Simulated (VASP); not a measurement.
H2RuCl: single point with PBE

Crystal: H2RuCl.

```
CELL_PARAMETERS angstrom
5.60530 0.00000 0.00000
0.00000 4.57454 0.00000
0.00000 0.00000 3.31263
ATOMIC_POSITIONS crystal
H 0.92018 0.00000 0.26950
H 0.42018 0.00000 0.73050
H 0.07982 0.00000 0.73050
H 0.57982 0.00000 0.26950
Ru 0.25000 0.00000 0.16960
Ru 0.75000 0.00000 0.83040
Cl 0.25000 0.50000 0.29161
Cl 0.75000 0.50000 0.70839
```

```
Program                : VASP 6.6.1
Task                   : single point
Functional             : PBE
Potentials or basis    : VASP PAW PBE potentials, release 64 (H, Ru_pv, Cl)
Cutoff                 : 520 eV
k mesh                 : 8 × 8 × 12
Occupations            : gaussian, width 0.1 eV
Spin                   : no spin polarisation
Dipole correction      : no
Further INCAR settings : ALGO = Normal; EDIFF = 1e-06; NBANDS = 33
```

```yaml
Pressure: -0.2 GPa
Largest_force: 0.013 eV/Å
Band_gap_on_the_k_mesh: zero (bands 23 and 24 overlap by 1.26 eV)
```

Forces on the atoms (eV/Å):
```
H    0.004  0.000  0.007
H    0.004  0.000 -0.007
H   -0.004  0.000 -0.007
H   -0.004  0.000  0.007
Ru   0.000  0.000  0.013
Ru   0.000  0.000 -0.013
Cl   0.000  0.000 -0.003
Cl   0.000  0.000  0.003
```

Levels at points of the mesh, in eV from the Fermi level:
```csv
k point,band 20,band 21,band 22,band 23,band 24,band 25,band 26,band 27
"(0.00, 0.00, 0.00)",-1.79,-1.45,-0.77,-0.70,-0.36,0.20,0.78,4.25
"(0.50, 0.00, 0.00)",-1.79,-0.88,-0.88,-0.41,-0.41,0.72,0.72,4.47
"(0.00, 0.50, 0.00)",-1.91,-0.63,-0.12,0.01,0.82,1.40,4.26,4.68
"(0.50, 0.50, 0.00)",-1.00,-0.03,-0.03,0.06,0.06,3.68,3.68,4.60
"(0.00, 0.00, 0.50)",-1.51,-1.04,-0.92,-0.09,-0.05,0.74,1.04,3.37
"(0.50, 0.00, 0.50)",-1.97,-0.71,-0.71,-0.13,-0.13,0.27,0.27,3.75
"(0.00, 0.50, 0.50)",-0.36,0.08,0.10,0.20,0.21,1.30,2.58,2.89
"(0.50, 0.50, 0.50)",-0.65,-0.14,-0.14,0.28,0.28,0.88,0.88,5.96
```

It took 5.1 min on 1 thread of Intel(R) Xeon(R) 6975P-C (Granite Rapids) (shared host), peak memory 0.5 GiB.
